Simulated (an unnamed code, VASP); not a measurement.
# One calculation of ZnSnP2, two programs

Contents of POSCAR:

```
ZnSnP2
1.0
    3.8366048463      0.0000000000      0.0000000000
    0.0000000000      4.0052248108      0.0000000000
    0.0000000000      0.0000000000      5.6299616826
Zn Sn P
1 1 2
Direct
    0.0000000000      0.0000000000      0.0045580552
    0.5000000000      0.5000000000      0.5027276137
    0.0000000000      0.5000000000      0.2229657149
    0.5000000000      0.0000000000      0.7697486162
```

The input INCAR.step1:

```
PREC = Accurate
ENCUT = 550
ISMEAR = 0
SIGMA = 0.01
LREAL = F
LASPH = T
NELM = 120
NBANDS = 26
GGA = PE
ALGO = Normal
EDIFF = 1E-5
LWAVE = T
LCHARG = F
GGA_COMPAT = F
```

Contents of INCAR.step2:

```
PREC = Accurate
ENCUT = 550
EDIFF = 1E-6
ISMEAR = 0
SIGMA = 0.01
LREAL = F
LASPH = T
NELM = 120
ALGO = Normal
ISIF = 2
LWAVE = F
LCHARG = T
METAGGA = R2SCAN
LMIXTAU = T
LELF = T
LVHAR = T
NBANDS = 26
ISTART = 1
GGA_COMPAT = F
```

KPOINTS

```
Automatic mesh
0
Gamma
  6 6 4
```

Input for the unnamed code:

```yaml
crystal:
  lattice:
    - [3.8366048463, 0.0, 0.0]
    - [0.0, 4.0052248108, 0.0]
    - [0.0, 0.0, 5.6299616826]
  atoms:
    - { symbol: Zn, position: [0.0, 0.0, 0.0045580552] }
    - { symbol: Sn, position: [0.5, 0.5, 0.5027276137] }
    - { symbol: P, position: [0.0, 0.5, 0.2229657149] }
    - { symbol: P, position: [0.5, 0.0, 0.7697486162] }
kpoints:
  mp_grid: { grid: [6, 6, 4] }
  band_path:
    path:
      - [0.0, 0.0, 0.0]
      - [0.0, 0.5, 0.0]
      - [0.5, 0.5, 0.0]
      - [0.0, 0.0, 0.5]
      - [0.0, 0.5, 0.5]
      - [0.5, 0.5, 0.5]
      - [0.5, 0.0, 0.5]
    npoints: 1
hamiltonian:
  xc: r2scan
scf:
  occupations: { method: fixed }
  n_extra_bands: 5
output:
  forces: true
  stress: true
  eigenvalues: true
```

Change from the starting cell: uniaxial_x strain -4.2%.

Alike in both runs: task single point; functional r2SCAN; k mesh 6 × 6 × 4; no spin polarisation.

```csv
,VASP,unnamed code
version,VASP 6.6.1,unnamed code
potentials or method,"VASP PAW PBE potentials, release 64 (Zn, Sn_d, P)","plane waves, PAW"
plane-wave cutoff (eV),550,500
occupations,"gaussian, width 0.01 eV",fixed
valence electrons in the cell,36,36
```

|  | VASP | unnamed code | unnamed code less VASP |
| --- | --- | --- | --- |
| gap on the k mesh at the Fermi level (eV) | 0.55 | 0.54 | -0.006 |
| pressure (GPa) | 3.4 | 3.5 | +0.11 |
| traceless stress, the component that is largest in VASP (GPa) | 3.17 | 3.16 | -0.006 |
| rms of the force components (eV/Å) | 0.009 | 0.000 | -0.0092 |

VASP's potentials were made for PBE, not for r2SCAN. Atom by atom the forces differ by 0.009 eV/Å (rms over components).

Cost of the runs:

|  | unnamed code | VASP |
| --- | --- | --- |
| wall time | 8.6 s | not given |
| run on | 4 threads | 1 core |
| processor | Arm Neoverse V1 | Intel Xeon 8259CL |
| launch command | `dft run input.yaml --threads 4 --pin off --max-ram 5529MiB --backend cpu --events-out ev --progress --plain --runs-dir out` | `mpirun -np 1 vasp_std > vasp.out` |

Each time is that of a single run on a host shared with other jobs, which can slow it. A time includes anything else that the run computed. The unnamed code was a development build. These times show the scale of the cost.
